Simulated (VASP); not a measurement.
# Si3B5 (P-6m2) in VASP: single point with PBE

Aim: the single point of Si3B5 with PBE.

Program: VASP 6.6.1. These are calculated values, not measurements. Logs are shortened: lines on timing, memory, paths and dates and some standing lists are left out, and cuts for length are marked.

### 1 The cell of the first run

Symmetry: P-6m2, No. 187, hexagonal system. The conventional cell has a = 4.967 Å, b = 4.967 Å, c = 7.389 Å, α = 90.00°, β = 90.00°, γ = 120.00°. Si (site symmetry 3m) has 1 B at 1.88 Å and 1 Si at 2.05 Å within 2.5 Å. Si (site symmetry -6m2) has 3 B at 1.92 Å within 2.5 Å. B (site symmetry mm2) has 2 B at 1.65 Å and 1 Si at 1.92 Å within 2.2 Å. Within 2.1 Å of B (site symmetry 3m) lie 1 B at 1.58 Å and 1 Si at 1.88 Å.

The cell was generated, and may not be a known phase.

### 2 Single point, PBE

INCAR

```
SYSTEM = Si3B5
ALGO = Normal ; EDIFF = 1E-6
ENCUT = 500 ; GGA = PE
GGA_COMPAT = .FALSE. ; ISIF = 2
ISMEAR = 0 ; LASPH = .TRUE.
LCHARG = .FALSE. ; LREAL = .FALSE.
LWAVE = .FALSE. ; NBANDS = 24
NELM = 120 ; PREC = Accurate
SIGMA = 0.2
```

KPOINTS

```
k-points
0
G
  4 4 3
  0 0 0
```

POSCAR

```
Si3B5
1.0
    4.9673924574      0.0000000000      0.0000000000
   -2.4836962287      4.3018880587      0.0000000000
    0.0000000000      0.0000000000      7.3891340827
Si B
3 5
Direct
    0.3333333333      0.6666666667      0.6388266925
    0.3333333333      0.6666666667      0.3611733075
    0.0000000000      0.0000000000      0.0000000000
    0.7771025289      0.2228974711      0.0000000000
    0.7771025289      0.5542050578      0.0000000000
    0.4457949422      0.2228974711      0.0000000000
    0.3333333333      0.6666666667      0.8933561944
    0.3333333333      0.6666666667      0.1066438056
```

Potentials or basis: VASP PAW PBE potentials, release 64 (Si, B).

The run is started by

```bash
cat potpaw_PBE.64/Si/POTCAR potpaw_PBE.64/B/POTCAR > POTCAR
mpirun -np 1 vasp_std > vasp.out
```

OUTCAR:

```text
SYSTEM = Si3B5
   EDIFF = 1E-6
   ENCUT = 500
   GGA = PE
   ISIF = 2
   ISMEAR = 0
   LASPH = .TRUE.
   LREAL = .FALSE.
   NELM = 120
   PREC = Accurate

 ion  position               nearest neighbor table
   1  0.333  0.667  0.639-   7 1.88   2 2.05
   2  0.333  0.667  0.361-   8 1.88   1 2.05
   3  0.000  0.000  0.000-   4 1.92   6 1.92   5 1.92
   4  0.777  0.223  0.000-   6 1.65   5 1.65   3 1.92
   5  0.777  0.554  0.000-   4 1.65   6 1.65   3 1.92
   6  0.446  0.223  0.000-   4 1.65   5 1.65   3 1.92
   7  0.333  0.667  0.893-   8 1.58   1 1.88
   8  0.333  0.667  0.107-   7 1.58   2 1.88

  LATTYP: Found a hexagonal cell.
 ALAT       =     4.9673924574
 C/A-ratio  =     1.4875277414

  Lattice vectors:

 A1 = (   4.9673924574,   0.0000000000,   0.0000000000)
 A2 = (  -2.4836962287,   4.3018880587,   0.0000000000)
 A3 = (   0.0000000000,   0.0000000000,   7.3891340827)

Analysis of symmetry for initial positions (statically):
=====================================================================
 Subroutine PRICEL returns:
 Original cell was already a primitive cell.

 Routine SETGRP: Setting up the symmetry group for a
 hexagonal supercell.

 Subroutine GETGRP returns: Found 12 space group operations
 (whereof 12 operations were pure point group operations)
 out of a pool of 24 trial point group operations.

The static configuration has the point symmetry D_3h.

Analysis of symmetry for dynamics (positions and initial velocities):
=====================================================================
 Subroutine PRICEL returns:
 Original cell was already a primitive cell.

 Routine SETGRP: Setting up the symmetry group for a
 hexagonal supercell.

 Subroutine GETGRP returns: Found 12 space group operations
 (whereof 12 operations were pure point group operations)
 out of a pool of 24 trial point group operations.

The dynamic configuration has the point symmetry D_3h.

 Subroutine INISYM returns: Found 12 space group operations
 (whereof 12 operations are pure point group operations),
 and found     1 'primitive' translations

----------------------------------------------------------------------------------------

                                     Primitive cell

  volume of cell :     157.8996

  direct lattice vectors                    reciprocal lattice vectors
     4.967392457  0.000000000  0.000000000     0.201312864  0.116228036  0.000000000
    -2.483696229  4.301888059  0.000000000     0.000000000  0.232456072  0.000000000
     0.000000000  0.000000000  7.389134083     0.000000000  0.000000000  0.135333855

  length of vectors
     4.967392457  4.967392457  7.389134083     0.232456072  0.232456072  0.135333855

  position of ions in fractional coordinates (direct lattice)
     0.333333333  0.666666667  0.638826692
     0.333333333  0.666666667  0.361173308
     0.000000000  0.000000000  0.000000000
     0.777102529  0.222897471  0.000000000
     0.777102529  0.554205058  0.000000000
     0.445794942  0.222897471  0.000000000
     0.333333333  0.666666667  0.893356194
     0.333333333  0.666666667  0.106643806

  ion indices of the primitive-cell ions
   primitive index   ion index
                 1           1
                 2           2
                 3           3
                 4           4
                 5           5
                 6           6
                 7           7
                 8           8

----------------------------------------------------------------------------------------

 KPOINTS: k-points

Automatic generation of k-mesh.
 Grid dimensions read from file:
 generate k-points for:    4    4    3

 Generating k-lattice:

  Cartesian coordinates                     Fractional coordinates (reciprocal lattice)
     0.050328216  0.029057009  0.000000000     0.250000000  0.000000000  0.000000000
     0.000000000  0.058114018  0.000000000     0.000000000  0.250000000  0.000000000
     0.000000000  0.000000000  0.045111285     0.000000000  0.000000000  0.333333333

  Length of vectors
     0.058114018  0.058114018  0.045111285

  Shift w.r.t. Gamma in fractional coordinates (k-lattice)
     0.000000000  0.000000000  0.000000000

 Subroutine IBZKPT returns following result:
 ===========================================

 Found      8 irreducible k-points:

 Following reciprocal coordinates:
            Coordinates               Weight
  0.000000  0.000000  0.000000      1.000000
  0.250000 -0.000000  0.000000      6.000000
  0.500000 -0.000000  0.000000      3.000000
  0.250000  0.250000  0.000000      6.000000
  0.000000  0.000000  0.333333      2.000000
  0.250000 -0.000000  0.333333     12.000000
  0.500000 -0.000000  0.333333      6.000000
  0.250000  0.250000  0.333333     12.000000
   k-points           NKPTS =      8   k-points in BZ     NKDIM =      8   number of bands    NBANDS=     24
   number of dos      NEDOS =    301   number of ions     NIONS =      8
   total plane-waves  NPLWV =  69984
   dimension x,y,z NGX =    36 NGY =   36 NGZ =   54
   dimension x,y,z NGXF=    72 NGYF=   72 NGZF=  108
   ions per type =               3   5
   NGX,Y,Z   is equivalent  to a cutoff of  12.05, 12.05, 12.15 a.u.
   NGXF,Y,Z  is equivalent  to a cutoff of  24.10, 24.10, 24.30 a.u.
 SYSTEM =  Si3B5
   PREC   = accura    normal or accurate (medium, high low for compatibility)
   ISTART =      0    job   : 0-new  1-cont  2-samecut
   ICHARG =      2    charge: 1-file 2-atom 10-const
   ISPIN  =      1    spin polarized calculation?
   LNONCOLLINEAR =      F non collinear calculations
   LSORBIT =      F    spin-orbit coupling
   LASPH  =      T    aspherical Exc in radial PAW
   ENCUT  =  500.0 eV  36.75 Ry    6.06 a.u.   9.06  9.06 13.47*2*pi/ulx,y,z
   NELM   =    120;   NELMIN=  2; NELMDL= -5     # of ELM steps
   EDIFF  = 0.1E-05   stopping-criterion for ELM
   LREAL  =      F    real-space projection
   EDIFFG = 0.1E-04   stopping-criterion for IOM
   NSW    =      0    number of steps for IOM
   IBRION =     -1    ionic relax: 0-MD 1-quasi-New 2-CG
   NFREE  =      0    steps in history (QN), initial steepest desc. (CG)
   ISIF   =      2    stress and relaxation
   ISYM   =      2    0-nonsym 1-usesym 2-fastsym
   POTIM  = 0.5000    time-step for ionic-motion
   TEBEG  =    0.0;   TEEND  =   0.0 temperature during run
   PSTRESS=    0.0 pullay stress
   NELECT =      27.0000    total number of electrons
   NUPDOWN=      -1.0000    fix difference up-down
   EMIN   =  10.00;   EMAX   =-10.00  energy-range for DOS
   EFERMI =   0.00;   METHOD = LEGACY
   ISMEAR =     0;   SIGMA  =   0.20  broadening in eV -4-tet -1-fermi 0-gaus
   EFERMI_NEDOS =   21; number of points for ismear=-14 and -15
   IALGO  =     38    algorithm
   IMIX   =      4    mixing-type and parameters
     AMIX     =   0.40;   BMIX     =  1.00
     AMIX_MAG =   1.60;   BMIX_MAG =  1.00
  volume/ion in A,a.u.               =      19.74       133.19
  Fermi-wavevector in a.u.,A,eV,Ry     =   0.908662  1.717122 11.233877  0.825667
  Thomas-Fermi vector in A             =   2.032615
   LORBIT       =      0    0 simple, 1 ext, 2 COOP (PROOUT), +10 PAW based schemes
   GGA     = PE    functional components
   LHFCALC =     F    Hartree Fock is set to
   AEXX    =    0.0000 exact exchange contribution
   IVDW    =     0    specifies the selected vdW correction
   LEPSILON=     F    determine dielectric tensor
   LRPA    =     F    only Hartree local field effects (RPA)
 non-spin polarized calculation
 Gauss-broadening in eV      SIGMA  =   0.20
  energy-cutoff  :      500.00
  volume of cell :      157.90
 maximum number of plane-waves:      4023
   NGX = 19   NGY = 19   NGZ = 27

 number of electron      27.0000000 magnetization

 Free energy of the ion-electron system (eV)
  ---------------------------------------------------
  ext. energy  EPLUGINS =         0.00000000
  ---------------------------------------------------
  free energy    TOTEN  =       -38.77311003 eV

  energy without entropy =      -38.69879721  energy(sigma->0) =      -38.73595362

 E-fermi :   1.7890     XC(G=0):  -8.0073

 val. band max:        1.6917747438   @ k =   0.2500   0.2500   0.0000
 cond. band min:       1.7999636663   @ k =   0.2500   0.2500   0.3333
 fundamental gap:      0.1081889225
 Fermi energy:         1.7889657224

 k-point     1 :       0.0000    0.0000    0.0000
  band No.  band energies     occupation
      1     -10.4996      2.00000
      2      -7.5599      2.00000
      3      -6.4125      2.00000
      4      -6.3370      2.00000
      5      -4.6035      2.00000
      6      -3.1712      2.00000
[... 16 lines left out ...]
     23       7.8132      0.00000
     24       8.3493      0.00000

 k-point     2 :       0.2500   -0.0000    0.0000
  band No.  band energies     occupation
      1     -10.1289      2.00000
      2      -7.8146      2.00000
      3      -6.8613      2.00000
      4      -6.2147      2.00000
      5      -5.6909      2.00000
      6      -4.1854      2.00000
[... 16 lines left out ...]
     23       7.4900      0.00000
     24       8.2667      0.00000

 k-point     3 :       0.5000   -0.0000    0.0000
  band No.  band energies     occupation
      1      -9.2926      2.00000
      2      -8.7778      2.00000
      3      -7.1598      2.00000
      4      -6.1069      2.00000
      5      -6.0800      2.00000
      6      -4.5814      2.00000
[... 16 lines left out ...]
     23       7.7501      0.00000
     24       7.9133      0.00000
[... 82 lines left out ...]
 k-point     7 :       0.5000   -0.0000    0.3333
  band No.  band energies     occupation
      1      -9.2644      2.00000
      2      -8.6923      2.00000
      3      -7.5559      2.00000
      4      -6.5449      2.00000
      5      -4.7880      2.00000
      6      -4.5754      2.00000
[... 16 lines left out ...]
     23       7.3193      0.00000
     24       7.7419      0.00000

 k-point     8 :       0.2500    0.2500    0.3333
  band No.  band energies     occupation
      1      -9.4132      2.00000
      2      -8.2350      2.00000
      3      -7.5429      2.00000
      4      -7.2361      2.00000
      5      -4.8756      2.00000
      6      -3.2962      2.00000
[... 16 lines left out ...]
     23       7.2573      0.00000
     24       7.3182      0.00000

------------------------ aborting loop because EDIFF is reached ----------------------------------------

  FORCE on cell =-STRESS in cart. coord.  units (eV):
  Direction    XX          YY          ZZ          XY          YZ          ZX
  --------------------------------------------------------------------------------------
  -------------------------------------------------------------------------------------
  Total        0.0081014      0.0081014     -0.0521316     -0.0000000      0.0000000      0.0000000
  in kB        0.0822036      0.0822036     -0.5289695     -0.0000000      0.0000000      0.0000000
  external PRESSURE =      -0.1215207 kB  Pullay stress =       0.0000000 kB

 VOLUME and BASIS-vectors are now :
 -----------------------------------------------------------------------------
  energy-cutoff  :      500.00
  volume of cell :      157.90
      direct lattice vectors                 reciprocal lattice vectors
     4.967392457  0.000000000  0.000000000     0.201312864  0.116228036  0.000000000
    -2.483696229  4.301888059  0.000000000     0.000000000  0.232456072  0.000000000
     0.000000000  0.000000000  7.389134083     0.000000000  0.000000000  0.135333855

 POSITION                                       TOTAL-FORCE (eV/Angst)
 -----------------------------------------------------------------------------------
     -0.00000      2.86793      4.72038         0.000000     -0.000000     -0.007875
     -0.00000      2.86793      2.66876         0.000000     -0.000000      0.007875
      0.00000      0.00000      0.00000         0.000000     -0.000000      0.000000
      3.30656      0.95888      0.00000         0.024191     -0.013967      0.000000
      2.48370      2.38413      0.00000         0.000000      0.027934      0.000000
      1.66083      0.95888      0.00000        -0.024191     -0.013967      0.000000
     -0.00000      2.86793      6.60113         0.000000     -0.000000     -0.025134
     -0.00000      2.86793      0.78801         0.000000     -0.000000      0.025134
 -----------------------------------------------------------------------------------
    total drift:                               -0.000000      0.000000      0.000000

  FREE ENERGIE OF THE ION-ELECTRON SYSTEM (eV)
  ---------------------------------------------------
  free  energy   TOTEN  =       -38.7731100317 eV

  energy  without entropy=      -38.6987972123  energy(sigma->0) =      -38.73595362
```

Wall time 70 s (1 thread of Intel Xeon 8481C, shared host); peak memory 0.25 GiB.

What came out:

| Property | Result |
| --- | --- |
| Free energy | -38.7731 eV |
| Pressure | 0.0 GPa |
| Largest force | 0.028 eV/Å |
| Band gap on the k mesh | zero (an odd number of electrons rules out a gap without spin polarisation) |

Forces in eV/Å, atoms in the order of the input:
```
Si   0.000  0.000 -0.008
Si   0.000  0.000  0.008
Si   0.000  0.000  0.000
B    0.024 -0.014  0.000
B    0.000  0.028  0.000
B   -0.024 -0.014  0.000
B    0.000  0.000 -0.025
B    0.000  0.000  0.025
```

Caveat: the k points lie up to 0.37 Å⁻¹ apart, too coarse for converged energies and pressures of a metal; an odd number of electrons without spin polarisation forces a metal; a magnetic or distorted state may lie lower.

The gap in the log of VASP goes by the Fermi energy; the results here count the filled bands.